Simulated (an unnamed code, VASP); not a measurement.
# Nb3Sn in VASP and in the unnamed code

```
Nb Sn
1.0
     5.47386    0.00000    0.00000
     0.00000    5.47386    0.00000
     0.00000    0.00000    5.47386
Nb Sn
6 2
Direct
  0.25000 0.00000 0.50000
  0.50000 0.75000 0.00000
  0.75000 0.00000 0.50000
  0.50000 0.25000 0.00000
  0.00000 0.50000 0.75000
  0.00000 0.50000 0.25000
  0.00000 0.00000 0.00000
  0.50000 0.50000 0.50000
```

Alike in both runs: task single point; functional PBE; k mesh 8 × 8 × 8; occupations gaussian, width 0.1 eV; no spin polarisation.

|  | VASP | unnamed code |
| --- | --- | --- |
| version | VASP 6.6.1 | unnamed code |
| potentials or method | VASP PAW PBE potentials, release 64 (Nb_sv, Sn_d), cutoff 500 eV | scalar-relativistic, all-electron LAPW |

|  | VASP | unnamed code | unnamed code less VASP |
| --- | --- | --- | --- |
| gap on the k mesh at the Fermi level (eV) | none | none | - |
| pressure (GPa) | -11.9 | -11.7 | +0.21 |

A gap of «none» marks a metal or a gap that the smearing closes. The unnamed code ran all-electron here, and VASP with PAW potentials.

Run times:

|  | VASP | unnamed code |
| --- | --- | --- |
| wall time | not given | 33 s |
| run on | 1 core | 8 threads |
| processor | virtual AMD Turin | Intel Xeon at 2.7 GHz |
| launch command | `mpirun -np 1 vasp_std > vasp.out` | `dft run input.yaml --threads 8 --pin off --max-ram 20480MiB --backend cpu --events-out ev --progress --plain --runs-dir out` |

Each run was timed once on a shared host, so it is rough. A time includes anything else that the run computed. The unnamed code was a development build.
